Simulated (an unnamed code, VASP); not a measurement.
B2N: VASP beside the unnamed code

```
B N
1.0
     0.00000    2.28481    2.28481
     2.28481    0.00000    2.28481
     2.28481    2.28481    0.00000
B N
2 1
Direct
  0.25000 0.25000 0.25000
  0.75000 0.75000 0.75000
  0.00000 0.00000 0.00000
```

Change from the starting cell: species swapped into the SmH2 type (Fm-3m, No. 225).

Alike in both runs: functional PBE; k mesh 7 × 7 × 7; occupations gaussian, width 0.2 eV; no spin polarisation.

The unnamed code relaxed the structure, and its values are those at the end. VASP's run is a single point on that final structure, the one shown.

```csv
,VASP,unnamed code
version,VASP 6.6.1,unnamed code
potentials or method,"VASP PAW PBE potentials, release 64 (B, N), cutoff 600 eV","scalar-relativistic, plane waves, PAW"
valence electrons in the cell,11,11
```

The unnamed code gave:

```
gap on the k mesh at the Fermi level (eV) : none
pressure (GPa)                            : 0.2
```

**Question.** Estimate VASP's values.

**Answer.** gap on the k mesh at the Fermi level (eV): none; pressure (GPa): -0.1.

A gap of «none» marks a metal or a gap that the smearing closes. The functional is the same, so the differences come from potentials, cutoffs and numerics.

Run times:

|  | VASP | unnamed code |
| --- | --- | --- |
| wall time | not given | 1.1 s |
| run on | 1 core | 1 thread |
| processor | Intel Xeon 8259CL | AMD EPYC 9R45 (Zen 5) |
| launch command | `mpirun -np 1 vasp_std > vasp.out` | `dft run input.yaml --threads 1 --pin off --max-ram 2560MiB --backend cpu --events-out ev --progress --plain --runs-dir out` |

Each time is that of a single run on a host shared with other jobs, which can slow it. The unnamed code's time covers its whole relaxation, of 4 steps. The unnamed code was a development build.
